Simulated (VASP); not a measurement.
# B2Pd (F-43m) in VASP: further runs

Runs on B2Pd. Level: PBE. Tasks: single point.

Program: VASP 6.6.1. These are calculated values, not measurements. Logs are shortened: lines on timing, memory, paths and dates and some standing lists are left out, and cuts for length are marked.

### Step 1. The cell of the first run

Symmetry: F-43m, No. 216, cubic system. The conventional cell has a = 4.649 Å, b = 4.649 Å, c = 4.649 Å, α = 90.00°, β = 90.00°, γ = 90.00°. Within 2.7 Å of B (site symmetry -43m) lie 4 B at 2.01 Å and 6 Pd at 2.32 Å. Within 2.7 Å of B (site symmetry -43m) lie 4 B at 2.01 Å and 4 Pd at 2.01 Å. Pd (site symmetry -43m) has 10 B at 2.01 to 2.32 Å within 2.7 Å.

The cell was generated, and may not be a known phase.

### Step 2. Single point, PBE

The input, INCAR:

```
PREC = Accurate ; ENCUT = 500
EDIFF = 1E-6 ; ISMEAR = 0
SIGMA = 0.1 ; LREAL = F
LASPH = T ; NELM = 120
ALGO = Normal ; ISIF = 2
LWAVE = F ; LCHARG = F
GGA = PE ; NBANDS = 15
GGA_COMPAT = F
```

The input, KPOINTS:

```
Automatic mesh
0
Gamma
  6 6 6
```

The input, POSCAR:

```
B2Pd
1.0
    0.0000000000      2.3246329700      2.3246329700
    2.3246329700      0.0000000000      2.3246329700
    2.3246329700      2.3246329700      0.0000000000
B Pd
2 1
Direct
    0.7500000000      0.7500000000      0.7500000000
    0.0000000000      0.0000000000      0.0000000000
    0.2500000000      0.2500000000      0.2500000000
```

Potentials or basis: VASP PAW PBE potentials, release 64 (B, Pd).

Launch:

```sh
cat potpaw_PBE.64/B/POTCAR potpaw_PBE.64/Pd/POTCAR > POTCAR
mpirun -np 1 vasp_std > vasp.out
```

OUTCAR:

```text
PREC = Accurate
   ENCUT = 500
   EDIFF = 1E-6
   ISMEAR = 0
   LREAL = F
   LASPH = T
   NELM = 120
   ISIF = 2
   GGA = PE

 ion  position               nearest neighbor table
   1  0.750  0.750  0.750-   2 2.01   2 2.01   2 2.01   2 2.01   3 2.32   3 2.32   3 2.32   3 2.32
                             3 2.32   3 2.32
   2  0.000  0.000  0.000-   1 2.01   1 2.01   1 2.01   1 2.01   3 2.01   3 2.01   3 2.01   3 2.01

   3  0.250  0.250  0.250-   2 2.01   2 2.01   2 2.01   2 2.01   1 2.32   1 2.32   1 2.32   1 2.32
                             1 2.32   1 2.32

  LATTYP: Found a face centered cubic cell.
 ALAT       =     4.6492659400

  Lattice vectors:

 A1 = (   0.0000000000,   2.3246329700,   2.3246329700)
 A2 = (   2.3246329700,   0.0000000000,   2.3246329700)
 A3 = (   2.3246329700,   2.3246329700,   0.0000000000)

Analysis of symmetry for initial positions (statically):
=====================================================================
 Subroutine PRICEL returns:
 Original cell was already a primitive cell.

 Routine SETGRP: Setting up the symmetry group for a
 face centered cubic supercell.

 Subroutine GETGRP returns: Found 24 space group operations
 (whereof 24 operations were pure point group operations)
 out of a pool of 48 trial point group operations.

The static configuration has the point symmetry T_d .

Analysis of symmetry for dynamics (positions and initial velocities):
=====================================================================
 Subroutine PRICEL returns:
 Original cell was already a primitive cell.

 Routine SETGRP: Setting up the symmetry group for a
 face centered cubic supercell.

 Subroutine GETGRP returns: Found 24 space group operations
 (whereof 24 operations were pure point group operations)
 out of a pool of 48 trial point group operations.

The dynamic configuration has the point symmetry T_d .

 Subroutine INISYM returns: Found 24 space group operations
 (whereof 24 operations are pure point group operations),
 and found     1 'primitive' translations

----------------------------------------------------------------------------------------

                                     Primitive cell

  volume of cell :      25.1243

  direct lattice vectors                    reciprocal lattice vectors
     0.000000000  2.324632970  2.324632970    -0.215087718  0.215087718  0.215087718
     2.324632970  0.000000000  2.324632970     0.215087718 -0.215087718  0.215087718
     2.324632970  2.324632970  0.000000000     0.215087718  0.215087718 -0.215087718

  length of vectors
     3.287527474  3.287527474  3.287527474     0.372542855  0.372542855  0.372542855

  position of ions in fractional coordinates (direct lattice)
     0.750000000  0.750000000  0.750000000
     0.000000000  0.000000000  0.000000000
     0.250000000  0.250000000  0.250000000

  ion indices of the primitive-cell ions
   primitive index   ion index
                 1           1
                 2           2
                 3           3

----------------------------------------------------------------------------------------

 KPOINTS: Automatic mesh

Automatic generation of k-mesh.
 Grid dimensions read from file:
 generate k-points for:    6    6    6

 Generating k-lattice:

  Cartesian coordinates                     Fractional coordinates (reciprocal lattice)
    -0.035847953  0.035847953  0.035847953     0.166666667  0.000000000  0.000000000
     0.035847953 -0.035847953  0.035847953     0.000000000  0.166666667  0.000000000
     0.035847953  0.035847953 -0.035847953     0.000000000  0.000000000  0.166666667

  Length of vectors
     0.062090476  0.062090476  0.062090476

  Shift w.r.t. Gamma in fractional coordinates (k-lattice)
     0.000000000  0.000000000  0.000000000

 Subroutine IBZKPT returns following result:
 ===========================================

 Found     16 irreducible k-points:

 Following reciprocal coordinates:
            Coordinates               Weight
  0.000000  0.000000  0.000000      1.000000
  0.166667  0.000000  0.000000      8.000000
  0.333333  0.000000  0.000000      8.000000
  0.500000  0.000000  0.000000      4.000000
  0.166667  0.166667  0.000000      6.000000
  0.333333  0.166667  0.000000     24.000000
[... 8 lines left out ...]
 -0.333333  0.333333  0.166667     24.000000
 -0.333333  0.500000  0.166667     12.000000
   k-points           NKPTS =     16   k-points in BZ     NKDIM =     16   number of bands    NBANDS=     15
   number of dos      NEDOS =    301   number of ions     NIONS =      3
   total plane-waves  NPLWV =  13824
   dimension x,y,z NGX =    24 NGY =   24 NGZ =   24
   dimension x,y,z NGXF=    48 NGYF=   48 NGZF=   48
   ions per type =               2   1
   NGX,Y,Z   is equivalent  to a cutoff of  12.14, 12.14, 12.14 a.u.
   NGXF,Y,Z  is equivalent  to a cutoff of  24.27, 24.27, 24.27 a.u.
 SYSTEM =  unknown system
   PREC   = accura    normal or accurate (medium, high low for compatibility)
   ISTART =      0    job   : 0-new  1-cont  2-samecut
   ICHARG =      2    charge: 1-file 2-atom 10-const
   ISPIN  =      1    spin polarized calculation?
   LNONCOLLINEAR =      F non collinear calculations
   LSORBIT =      F    spin-orbit coupling
   LASPH  =      T    aspherical Exc in radial PAW
   ENCUT  =  500.0 eV  36.75 Ry    6.06 a.u.   5.99  5.99  5.99*2*pi/ulx,y,z
   NELM   =    120;   NELMIN=  2; NELMDL= -5     # of ELM steps
   EDIFF  = 0.1E-05   stopping-criterion for ELM
   LREAL  =      F    real-space projection
   EDIFFG = 0.1E-04   stopping-criterion for IOM
   NSW    =      0    number of steps for IOM
   IBRION =     -1    ionic relax: 0-MD 1-quasi-New 2-CG
   NFREE  =      0    steps in history (QN), initial steepest desc. (CG)
   ISIF   =      2    stress and relaxation
   ISYM   =      2    0-nonsym 1-usesym 2-fastsym
   POTIM  = 0.5000    time-step for ionic-motion
   TEBEG  =    0.0;   TEEND  =   0.0 temperature during run
   PSTRESS=    0.0 pullay stress
   NELECT =      16.0000    total number of electrons
   NUPDOWN=      -1.0000    fix difference up-down
   EMIN   =  10.00;   EMAX   =-10.00  energy-range for DOS
   EFERMI =   0.00;   METHOD = LEGACY
   ISMEAR =     0;   SIGMA  =   0.10  broadening in eV -4-tet -1-fermi 0-gaus
   EFERMI_NEDOS =   21; number of points for ismear=-14 and -15
   IALGO  =     38    algorithm
   IMIX   =      4    mixing-type and parameters
     AMIX     =   0.40;   BMIX     =  1.00
     AMIX_MAG =   1.60;   BMIX_MAG =  1.00
  volume/ion in A,a.u.               =       8.37        56.52
  Fermi-wavevector in a.u.,A,eV,Ry     =   1.408479  2.661640 26.991423  1.983814
  Thomas-Fermi vector in A             =   2.530633
   LORBIT       =      0    0 simple, 1 ext, 2 COOP (PROOUT), +10 PAW based schemes
   GGA     = PE    functional components
   LHFCALC =     F    Hartree Fock is set to
   AEXX    =    0.0000 exact exchange contribution
   IVDW    =     0    specifies the selected vdW correction
   LEPSILON=     F    determine dielectric tensor
   LRPA    =     F    only Hartree local field effects (RPA)
 non-spin polarized calculation
 Gauss-broadening in eV      SIGMA  =   0.10
  energy-cutoff  :      500.00
  volume of cell :       25.12
 maximum number of plane-waves:       650
   NGX = 11   NGY = 11   NGZ = 11

 number of electron      16.0000002 magnetization

 Free energy of the ion-electron system (eV)
  ---------------------------------------------------
  ext. energy  EPLUGINS =         0.00000000
  ---------------------------------------------------
  free energy    TOTEN  =       -15.84529852 eV

  energy without entropy =      -15.83042929  energy(sigma->0) =      -15.83786390

 E-fermi :  11.7492     XC(G=0): -13.3356

 val. band max:       11.7184931706   @ k =  -0.3333   0.3333   0.0000
 cond. band min:      11.7551904398   @ k =   0.1667   0.1667   0.0000
 fundamental gap:      0.0366972692
 Fermi energy:        11.7491651001

 k-point     1 :       0.0000    0.0000    0.0000
  band No.  band energies     occupation
      1      -3.1316      2.00000
      2       4.3858      2.00000
      3       4.3858      2.00000
      4       4.3858      2.00000
      5       6.6541      2.00000
      6       6.6541      2.00000
      7      11.9107      0.02237
      8      11.9107      0.02237
      9      11.9107      0.02237
     10      16.6526      0.00000
     11      18.4131      0.00000
     12      18.4131      0.00000
     13      18.4131      0.00000
     14      21.9283      0.00000
     15      27.8935      0.00000

 k-point     2 :       0.1667    0.0000    0.0000
  band No.  band energies     occupation
      1      -2.6078      2.00000
      2       3.9490      2.00000
      3       4.4477      2.00000
      4       4.4477      2.00000
      5       6.3278      2.00000
      6       6.3278      2.00000
      7      11.0847      2.00000
      8      12.8319      0.00000
      9      12.8319      0.00000
     10      16.9451      0.00000
     11      17.7819      0.00000
     12      17.9624      0.00000
     13      17.9624      0.00000
     14      22.8137      0.00000
     15      26.5670      0.00000

 k-point     3 :       0.3333    0.0000    0.0000
  band No.  band energies     occupation
      1      -1.2011      2.00000
      2       2.8774      2.00000
      3       4.1474      2.00000
      4       4.1474      2.00000
      5       6.5926      2.00000
      6       6.5926      2.00000
      7       9.3459      2.00000
      8      13.9428      0.00000
      9      13.9428      0.00000
     10      15.4116      0.00000
     11      17.1354      0.00000
     12      17.1354      0.00000
     13      19.7999      0.00000
     14      24.4790      0.00000
     15      26.3787      0.00000

 k-point     4 :       0.5000    0.0000    0.0000
  band No.  band energies     occupation
      1       0.0892      2.00000
      2       1.8333      2.00000
      3       3.8943      2.00000
      4       3.8943      2.00000
      5       7.0379      2.00000
      6       7.0379      2.00000
      7       8.4175      2.00000
      8      13.8849      0.00000
      9      13.8849      0.00000
     10      14.8317      0.00000
     11      17.0660      0.00000
     12      17.0660      0.00000
     13      21.3610      0.00000
     14      25.0499      0.00000
     15      27.5786      0.00000
[... 163 lines left out ...]
 k-point    14 :       0.5000    0.3333    0.1667
  band No.  band energies     occupation
      1      -0.1956      2.00000
      2       2.3697      2.00000
      3       3.9415      2.00000
      4       4.8899      2.00000
      5       6.0560      2.00000
      6       7.3586      2.00000
      7       9.5433      2.00000
      8       9.9486      2.00000
      9      12.5590      0.00000
     10      17.1648      0.00000
     11      18.1105      0.00000
     12      18.4466      0.00000
     13      20.4235      0.00000
     14      24.1501      0.00000
     15      24.3759      0.00000

 k-point    15 :      -0.3333    0.3333    0.1667
  band No.  band energies     occupation
      1       0.8431      2.00000
      2       1.7124      2.00000
      3       3.8504      2.00000
      4       4.9000      2.00000
      5       6.4094      2.00000
      6       7.3520      2.00000
      7       8.3602      2.00000
      8      10.4607      2.00000
      9      11.3740      2.00000
     10      17.1428      0.00000
     11      18.6253      0.00000
     12      20.1371      0.00000
     13      21.1557      0.00000
     14      22.2060      0.00000
     15      25.2715      0.00000

 k-point    16 :      -0.3333    0.5000    0.1667
  band No.  band energies     occupation
      1       0.9696      2.00000
      2       1.5140      2.00000
      3       4.6207      2.00000
      4       5.2834      2.00000
      5       6.4069      2.00000
      6       7.2376      2.00000
      7       8.6994      2.00000
      8       8.9514      2.00000
      9      10.5424      2.00000
     10      17.3035      0.00000
     11      18.8150      0.00000
     12      20.6952      0.00000
     13      20.8301      0.00000
     14      23.2971      0.00000
     15      24.6422      0.00000

------------------------ aborting loop because EDIFF is reached ----------------------------------------

  FORCE on cell =-STRESS in cart. coord.  units (eV):
  Direction    XX          YY          ZZ          XY          YZ          ZX
  --------------------------------------------------------------------------------------
  -------------------------------------------------------------------------------------
  Total        8.7255997      8.7255997      8.7255997      0.0000000     -0.0000000      0.0000000
  in kB      556.4327641    556.4327641    556.4327641      0.0000000     -0.0000000      0.0000000
  external PRESSURE =     556.4327641 kB  Pullay stress =       0.0000000 kB

 VOLUME and BASIS-vectors are now :
 -----------------------------------------------------------------------------
  energy-cutoff  :      500.00
  volume of cell :       25.12
      direct lattice vectors                 reciprocal lattice vectors
     0.000000000  2.324632970  2.324632970    -0.215087718  0.215087718  0.215087718
     2.324632970  0.000000000  2.324632970     0.215087718 -0.215087718  0.215087718
     2.324632970  2.324632970  0.000000000     0.215087718  0.215087718 -0.215087718

 POSITION                                       TOTAL-FORCE (eV/Angst)
 -----------------------------------------------------------------------------------
      3.48695      3.48695      3.48695         0.000000      0.000000      0.000000
      0.00000      0.00000      0.00000         0.000000     -0.000000      0.000000
      1.16232      1.16232      1.16232        -0.000000      0.000000     -0.000000
 -----------------------------------------------------------------------------------
    total drift:                                0.000000      0.000000      0.000001

  FREE ENERGIE OF THE ION-ELECTRON SYSTEM (eV)
  ---------------------------------------------------
  free  energy   TOTEN  =       -15.8452985154 eV

  energy  without entropy=      -15.8304292944  energy(sigma->0) =      -15.83786390
```

It took 5.3 s on 1 thread of Intel Xeon (Emerald Rapids), shared host; peak memory 0.14 GiB.

What came out:

```yaml
Free_energy: -15.8453 eV
Pressure: 55.6 GPa
Band_gap_on_the_k_mesh: zero (bands 8 and 9 overlap by 3.98 eV)
```

Caveat: the k points lie up to 0.39 Å⁻¹ apart, too coarse for converged energies and pressures of a metal.

### Step 3. Single point, PBE

This run uses another cell than the first one, of 9.96 Å³/atom.

The input, INCAR:

```
PREC = Accurate
ENCUT = 500
EDIFF = 1E-6
ISMEAR = 0
SIGMA = 0.1
LREAL = F
LASPH = T
NELM = 120
ALGO = Normal
ISIF = 2
LWAVE = F
LCHARG = F
GGA = PE
NBANDS = 15
GGA_COMPAT = F
```

The input, KPOINTS:

```
regular mesh
0
Gamma
  16 16 16
```

The input, POSCAR:

```
B2Pd
1.0
    0.0000000000      2.4631729805      2.4631729805
    2.4631729805      0.0000000000      2.4631729805
    2.4631729805      2.4631729805      0.0000000000
B Pd
2 1
Direct
    0.2500000000      0.2500000000      0.2500000000
    0.0000000000      0.0000000000      0.0000000000
    0.7500000000      0.7500000000      0.7500000000
```

Potentials or basis: VASP PAW PBE potentials, release 64 (B, Pd).

Launch:

```sh
cat potpaw_PBE.64/B/POTCAR potpaw_PBE.64/Pd/POTCAR > POTCAR
mpirun -np 1 vasp_std > vasp.out
```

OUTCAR:

```text
PREC = Accurate
   ENCUT = 500
   EDIFF = 1E-6
   ISMEAR = 0
   LREAL = F
   LASPH = T
   NELM = 120
   ISIF = 2
   GGA = PE

 ion  position               nearest neighbor table
   1  0.250  0.250  0.250-   2 2.13   2 2.13   2 2.13   2 2.13   3 2.46   3 2.46   3 2.46   3 2.46
                             3 2.46   3 2.46
   2  0.000  0.000  0.000-   1 2.13   3 2.13   3 2.13   3 2.13   3 2.13   1 2.13   1 2.13   1 2.13

   3  0.750  0.750  0.750-   2 2.13   2 2.13   2 2.13   2 2.13   1 2.46   1 2.46   1 2.46   1 2.46
                             1 2.46   1 2.46

[... 622 lines left out ...]
     14      18.4011      0.00000
     15      22.5464      0.00000

 [... further k-points ...]
[... 5 lines left out ...]
  --------------------------------------------------------------------------------------
  -------------------------------------------------------------------------------------
  Total        0.0137926      0.0137926      0.0137926      0.0000000     -0.0000000      0.0000000
  in kB        0.7393359      0.7393359      0.7393359      0.0000000     -0.0000000      0.0000000
  external PRESSURE =       0.7393359 kB  Pullay stress =       0.0000000 kB

 VOLUME and BASIS-vectors are now :
 -----------------------------------------------------------------------------
  energy-cutoff  :      500.00
  volume of cell :       29.89
      direct lattice vectors                 reciprocal lattice vectors
     0.000000000  2.463172980  2.463172980    -0.202990210  0.202990210  0.202990210
     2.463172980  0.000000000  2.463172980     0.202990210 -0.202990210  0.202990210
     2.463172980  2.463172980  0.000000000     0.202990210  0.202990210 -0.202990210

 POSITION                                       TOTAL-FORCE (eV/Angst)
 -----------------------------------------------------------------------------------
      1.23159      1.23159      1.23159         0.000000      0.000000      0.000000
      0.00000      0.00000      0.00000        -0.000000     -0.000000     -0.000000
      3.69476      3.69476      3.69476         0.000000      0.000000      0.000000
 -----------------------------------------------------------------------------------
    total drift:                                0.000000      0.000000      0.000000

  FREE ENERGIE OF THE ION-ELECTRON SYSTEM (eV)
  ---------------------------------------------------
  free  energy   TOTEN  =       -16.5839596869 eV

  energy  without entropy=      -16.5780651774  energy(sigma->0) =      -16.58101243
```

stdout:

```text
POSCAR found type information on POSCAR B Pd
 POSCAR found :  2 types and       3 ions
 scaLAPACK will be used
 LDA part: xc-table for (Slater+PW92), standard interpolation
 POSCAR, INCAR and KPOINTS ok, starting setup
 FFT: planning ... GRIDC
 FFT: planning ... GRID_SOFT
 FFT: planning ... GRID
 WAVECAR not read
 entering main loop
```

It took 33 s on 1 thread of Intel Xeon 8481C, shared host; peak memory 0.21 GiB.

What came out:

* Free energy: -16.5840 eV
* Pressure: 0.1 GPa
* Band gap on the k mesh: zero (bands 8 and 9 overlap by 3.59 eV)

The gap in the log of VASP goes by the Fermi energy; the results here count the filled bands.